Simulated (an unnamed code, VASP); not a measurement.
**Si3Sn2 in VASP and in the unnamed code**

```
CELL_PARAMETERS angstrom
3.79960 0.00000 0.00000
-1.89980 3.29055 0.00000
0.00000 0.00000 17.78023
ATOMIC_POSITIONS crystal
Si 0.33333 0.66667 0.52841
Si 0.66667 0.33333 0.47159
Si 0.66667 0.33333 0.02841
Si 0.33333 0.66667 0.97159
Si 0.33333 0.66667 0.75000
Si 0.66667 0.33333 0.25000
Sn 0.33333 0.66667 0.34777
Sn 0.66667 0.33333 0.65223
Sn 0.66667 0.33333 0.84777
Sn 0.33333 0.66667 0.15223
```

Change from the starting cell: species swapped into the B3Os2 type (P6_3/mmc, No. 194).

Alike in both runs: functional PBE; k mesh 12 × 12 × 2; occupations gaussian, width 0.1 eV; no spin polarisation.

The unnamed code relaxed the structure, and its values are those at the end. VASP's run is a single point on that final structure, the one shown.

```csv
,VASP,unnamed code
version,VASP 6.6.1,unnamed code
potentials or method,"VASP PAW PBE potentials, release 64 (Si, Sn_d)","scalar-relativistic, plane waves, PAW"
plane-wave cutoff (eV),500,420
valence electrons in the cell,80,80
```

The unnamed code gave:

* gap on the k mesh at the Fermi level (eV): none
* pressure (GPa): 0.0
* rms of the force components (eV/Å): 0.003

Question: What did VASP give for the same quantities?

Answer: gap on the k mesh at the Fermi level (eV): none; pressure (GPa): -0.1; rms of the force components (eV/Å): 0.006.

A gap of «none» marks a metal or a gap that the smearing closes.

How long it took:

|  | VASP | unnamed code |
| --- | --- | --- |
| wall time | not given | 297 s |
| run on | 1 core | 1 thread |
| processor | virtual AMD Turin | Arm Neoverse N1 |
| launch command | `mpirun -np 1 vasp_std > vasp.out` | `dft run input.yaml --threads 1 --pin off --max-ram 2560MiB --backend cpu --events-out ev --progress --plain --runs-dir out` |

Each time is that of a single run on a host shared with other jobs, which can slow it. The unnamed code's time covers its whole relaxation, of 7 steps. The unnamed code was a development build. These times show the scale of the cost.
